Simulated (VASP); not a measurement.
## Mn: single point with r2SCAN

The system is Mn.

```
CELL_PARAMETERS angstrom
-1.39653 1.39653 1.39653
1.39653 -1.39653 1.39653
1.39653 1.39653 -1.39653
ATOMIC_POSITIONS crystal
Mn 0.00000 0.00000 0.00000
```

```
Program             : VASP 6.6.1
Task                : single point
Functional          : r2SCAN
Potentials or basis : VASP PAW PBE potentials, release 64 (Mn_pv)
Cutoff              : 520 eV
k mesh              : 17 × 17 × 17
Occupations         : fermi-dirac, width 0.1 eV
Spin                : no spin polarisation
```

* Pressure: -9.7 GPa

Levels at points of the mesh, in eV from the Fermi level:
```
           k point  band 3  band 4  band 5  band 6  band 7  band 8  band 9  band 10
(0.00, 0.00, 0.00)  -49.85   -9.17   -1.75   -1.75   -1.75    0.49    0.49    24.41
```

It took 40 s on 1 thread of Intel(R) Xeon(R) 6975P-C (Granite Rapids), with other jobs on the host, peak memory 0.13 GiB.

Caveat: the PAW data sets were made with another functional, which shifts forces and pressure a little; the run has no spin polarisation. Spin polarisation is off, so any magnetic state and its effect on volume and gap are missing.
